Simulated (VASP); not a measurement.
# Al2O3 (R-3c) in VASP: single point with LDA

Aim: the single point of Al2O3 with LDA.

All numbers are computed with VASP 6.6.1; they aren't measurements. Logs are shortened: lines on timing, memory, paths and dates and some standing lists are left out, and cuts for length are marked.

## (1) The cell of the first run

The structure is trigonal, space group R-3c (No. 167). The conventional cell has a = 4.729 Å, b = 4.729 Å, c = 12.890 Å, α = 90.00°, β = 90.00°, γ = 120.00°. Within 2.4 Å of Al (site symmetry 3) lie 6 O at 1.84 to 1.95 Å. O (site symmetry 2) has 4 Al at 1.84 to 1.95 Å within 2.4 Å.

## (2) Single point, LDA

The input, INCAR:

```
SYSTEM = Al2O3
  ALGO = Normal
  EDIFF = 1E-6
  ENCUT = 600
  GGA = CA
  GGA_COMPAT = .False.
  ISIF = 2
  ISMEAR = 0
  LASPH = .True.
  LCHARG = .True.
  LELF = .True.
  LREAL = .False.
  LVHAR = .True.
  LWAVE = .False.
  NBANDS = 35
  NELM = 120
  PREC = Accurate
  SIGMA = 0.02
```

The input, KPOINTS:

```
k-points
0
Gamma
  6 6 6
  0 0 0
```

The input, POSCAR:

```
Al2O3
1.0
    2.3643500258      1.3650581073      4.2967120139
   -2.3643500258      1.3650581073      4.2967120139
    0.0000000000     -2.7301162642      4.2967119981
Al O
4 6
Direct
    0.3519805806      0.3519805806      0.3519805806
    0.1480194194      0.1480194194      0.1480194194
    0.6480194194      0.6480194194      0.6480194194
    0.8519805806      0.8519805806      0.8519805806
    0.5558300467      0.9441699533      0.2500000000
    0.2500000000      0.5558300467      0.9441699533
    0.9441699533      0.2500000000      0.5558300467
    0.4441699533      0.0558300467      0.7500000000
    0.7500000000      0.4441699533      0.0558300467
    0.0558300467      0.7500000000      0.4441699533
```

Potentials or basis: VASP PAW LDA potentials, release 64 (Al, O).

Launch:

```bash
> cat potpaw_LDA.64/Al/POTCAR potpaw_LDA.64/O/POTCAR > POTCAR
> mpirun -np 1 vasp_std > vasp.out
```

OUTCAR:

```text
SYSTEM = Al2O3
   EDIFF = 1E-6
   ENCUT = 600
   GGA = CA
   ISIF = 2
   ISMEAR = 0
   LASPH = .True.
   LREAL = .False.
   NELM = 120
   PREC = Accurate

 ion  position               nearest neighbor table
   1  0.352  0.352  0.352-   8 1.84   9 1.84  10 1.84   6 1.95   7 1.95   5 1.95   2 2.63   3 2.77
                             3 2.77   3 2.77   2 3.20   2 3.20   2 3.20
   2  0.148  0.148  0.148-   8 1.84  10 1.84   9 1.84   7 1.95   6 1.95   5 1.95   1 2.63   4 2.77
                             4 2.77   4 2.77   1 3.20   1 3.20   1 3.20
   3  0.648  0.648  0.648-   5 1.84   6 1.84   7 1.84   9 1.95  10 1.95   8 1.95   4 2.63   1 2.77
                             1 2.77   1 2.77   4 3.20   4 3.20   4 3.20
   4  0.852  0.852  0.852-   5 1.84   7 1.84   6 1.84  10 1.95   9 1.95   8 1.95   3 2.63   2 2.77
                             2 2.77   2 2.77   3 3.20   3 3.20   3 3.20
   5  0.556  0.944  0.250-   3 1.84   4 1.84   1 1.95   2 1.95
   6  0.250  0.556  0.944-   3 1.84   4 1.84   1 1.95   2 1.95
   7  0.944  0.250  0.556-   4 1.84   3 1.84   2 1.95   1 1.95
   8  0.444  0.056  0.750-   1 1.84   2 1.84   3 1.95   4 1.95
   9  0.750  0.444  0.056-   1 1.84   2 1.84   3 1.95   4 1.95
  10  0.056  0.750  0.444-   2 1.84   1 1.84   4 1.95   3 1.95

  LATTYP: Found a trigonal (rhomboedric) cell.
 ALAT       =     5.0907041567
 COS(alpha) =     0.5685824380

  Lattice vectors:

 A1 = (   2.3643500258,   1.3650581073,   4.2967120139)
 A2 = (  -2.3643500258,   1.3650581073,   4.2967120139)
 A3 = (   0.0000000000,  -2.7301162642,   4.2967119981)

Analysis of symmetry for initial positions (statically):
=====================================================================
 Subroutine PRICEL returns:
 Original cell was already a primitive cell.

 Routine SETGRP: Setting up the symmetry group for a
 trigonal (rhombohedral) supercell.

 Subroutine GETGRP returns: Found 12 space group operations
 (whereof  6 operations were pure point group operations)
 out of a pool of 12 trial point group operations.

The static configuration has the point symmetry S_6 .
 The point group associated with its full space group is D_3d.

Analysis of symmetry for dynamics (positions and initial velocities):
=====================================================================
 Subroutine PRICEL returns:
 Original cell was already a primitive cell.

 Routine SETGRP: Setting up the symmetry group for a
 trigonal (rhombohedral) supercell.

 Subroutine GETGRP returns: Found 12 space group operations
 (whereof  6 operations were pure point group operations)
 out of a pool of 12 trial point group operations.

[... 129 lines left out ...]
   NUPDOWN=      -1.0000    fix difference up-down
   EMIN   =  10.00;   EMAX   =-10.00  energy-range for DOS
   EFERMI =   0.00;   METHOD = LEGACY
   ISMEAR =     0;   SIGMA  =   0.02  broadening in eV -4-tet -1-fermi 0-gaus
   EFERMI_NEDOS =   21; number of points for ismear=-14 and -15
   IALGO  =     38    algorithm
   IMIX   =      4    mixing-type and parameters
     AMIX     =   0.40;   BMIX     =  1.00
     AMIX_MAG =   1.60;   BMIX_MAG =  1.00
  volume/ion in A,a.u.               =       8.32        56.15
  Fermi-wavevector in a.u.,A,eV,Ry     =   1.362820  2.575356 25.269799  1.857278
  Thomas-Fermi vector in A             =   2.489276
   LORBIT       =      0    0 simple, 1 ext, 2 COOP (PROOUT), +10 PAW based schemes
   GGA     = CA    functional components
   LHFCALC =     F    Hartree Fock is set to
   AEXX    =    0.0000 exact exchange contribution
   IVDW    =     0    specifies the selected vdW correction
   LEPSILON=     F    determine dielectric tensor
   LRPA    =     F    only Hartree local field effects (RPA)
 non-spin polarized calculation
 Gauss-broadening in eV      SIGMA  =   0.02
  energy-cutoff  :      600.00
  volume of cell :       83.21
 maximum number of plane-waves:      2799
 NGX is ok and might be reduce to    42

 number of electron      48.0000003 magnetization

 Free energy of the ion-electron system (eV)
  ---------------------------------------------------
  ext. energy  EPLUGINS =         0.00000000
  ---------------------------------------------------
  free energy    TOTEN  =       -83.12602526 eV

  energy without entropy =      -83.12602526  energy(sigma->0) =      -83.12602526

 E-fermi :   6.1524     XC(G=0): -12.2701

 val. band max:        6.0676544501   @ k =   0.0000   0.0000   0.0000
 cond. band min:      12.5143269701   @ k =   0.0000   0.0000   0.0000
 fundamental gap:      6.4466725200
 Fermi energy:         6.1524414229

 k-point     1 :       0.0000    0.0000    0.0000
  band No.  band energies     occupation
      1     -13.1223      2.00000
      2     -10.6032      2.00000
      3     -10.2967      2.00000
      4     -10.2967      2.00000
      5      -9.9540      2.00000
      6      -9.9540      2.00000
[... 901 lines left out ...]
     34      19.3875      0.00000
     35      19.5830      0.00000

 [... further k-points ...]

------------------------ aborting loop because EDIFF is reached ----------------------------------------

  FORCE on cell =-STRESS in cart. coord.  units (eV):
  Direction    XX          YY          ZZ          XY          YZ          ZX
  --------------------------------------------------------------------------------------
  -------------------------------------------------------------------------------------
  Total        0.2999633      0.2999633      0.2045299      0.0000000      0.0000000      0.0000000
  in kB        5.7760141      5.7760141      3.9383745      0.0000000      0.0000000      0.0000000
  external PRESSURE =       5.1634676 kB  Pullay stress =       0.0000000 kB

 VOLUME and BASIS-vectors are now :
 -----------------------------------------------------------------------------
  energy-cutoff  :      600.00
  volume of cell :       83.21
      direct lattice vectors                 reciprocal lattice vectors
     2.364350026  1.365058107  4.296712014     0.211474610  0.122094923  0.077578701
    -2.364350026  1.365058107  4.296712014    -0.211474610  0.122094923  0.077578701
     0.000000000 -2.730116264  4.296711998     0.000000000 -0.244189847  0.077578699

 POSITION                                       TOTAL-FORCE (eV/Angst)
 -----------------------------------------------------------------------------------
      0.00000     -0.00000      4.53708         0.000000      0.000000     -0.001374
      0.00000     -0.00000      1.90799         0.000000     -0.000000      0.001374
      0.00000     -0.00000      8.35306         0.000000     -0.000000      0.001374
      0.00000     -0.00000     10.98215         0.000000      0.000000     -0.001374
     -0.91817      1.36506      7.51925        -0.005331     -0.000000      0.000000
     -0.72309     -1.47769      7.51925         0.002666     -0.004617     -0.000000
      1.64126      0.11263      7.51925         0.002666      0.004617      0.000000
      0.91817     -1.36506      5.37089         0.005331     -0.000000      0.000000
      0.72309      1.47769      5.37089        -0.002666      0.004617      0.000000
     -1.64126     -0.11263      5.37089        -0.002666     -0.004617     -0.000000
 -----------------------------------------------------------------------------------
    total drift:                               -0.000000      0.000000     -0.000000

  FREE ENERGIE OF THE ION-ELECTRON SYSTEM (eV)
  ---------------------------------------------------
  free  energy   TOTEN  =       -83.1260252584 eV

  energy  without entropy=      -83.1260252584  energy(sigma->0) =      -83.12602526
```

OSZICAR:

```text
N       E                     dE             d eps       ncg     rms          rms(c)
DAV:   1     0.237256805284E+03    0.23726E+03   -0.27770E+04  2240   0.147E+03
DAV:   2    -0.782474867130E+02   -0.31550E+03   -0.30454E+03  2843   0.303E+02
DAV:   3    -0.914994925574E+02   -0.13252E+02   -0.13206E+02  2909   0.623E+01
DAV:   4    -0.915967777899E+02   -0.97285E-01   -0.97228E-01  2816   0.614E+00
DAV:   5    -0.915976629543E+02   -0.88516E-03   -0.88496E-03  2820   0.584E-01    0.177E+01
DAV:   6    -0.833206168213E+02    0.82770E+01   -0.28608E+01  2727   0.284E+01    0.634E+00
DAV:   7    -0.832135775194E+02    0.10704E+00   -0.89225E-01  2693   0.461E+00    0.322E+00
DAV:   8    -0.831331812861E+02    0.80396E-01   -0.80470E-02  2799   0.209E+00    0.743E-01
DAV:   9    -0.831259807677E+02    0.72005E-02   -0.13690E-02  2920   0.612E-01    0.269E-01
DAV:  10    -0.831260438548E+02   -0.63087E-04   -0.50678E-04  2644   0.136E-01    0.662E-02
DAV:  11    -0.831260250891E+02    0.18766E-04   -0.12861E-04  2760   0.661E-02    0.262E-02
DAV:  12    -0.831260252584E+02   -0.16929E-06   -0.37803E-06  2713   0.131E-02
   1 F= -.83126025E+02 E0= -.83126025E+02  d E =-.818140E-12
```

stdout:

```text
POSCAR found type information on POSCAR AlO
 POSCAR found :  2 types and      10 ions
 scaLAPACK will be used
 LDA part: xc-table for (Slater(with rela. corr.)+CA(PZ))
 , standard interpolation
 POSCAR, INCAR and KPOINTS ok, starting setup
 FFT: planning ... GRIDC
 FFT: planning ... GRID_SOFT
 FFT: planning ... GRID
 WAVECAR not read
 entering main loop
```

It took 2.4 min on 1 thread of Intel Xeon 8481C, shared host; peak memory 0.25 GiB.

Results:

| Item | Value |
| --- | --- |
| Free energy | -83.1260 eV |
| Pressure | 0.5 GPa |
| Largest force | 0.005 eV/Å |
| Band gap on the k mesh | 6.45 eV |

Forces in eV/Å, atoms in the order of the input:
```
Al   0.000  0.000 -0.001
Al   0.000  0.000  0.001
Al   0.000  0.000  0.001
Al   0.000  0.000 -0.001
O   -0.005  0.000  0.000
O    0.003 -0.005  0.000
O    0.003  0.005  0.000
O    0.005  0.000  0.000
O   -0.003  0.005  0.000
O   -0.003 -0.005  0.000
```
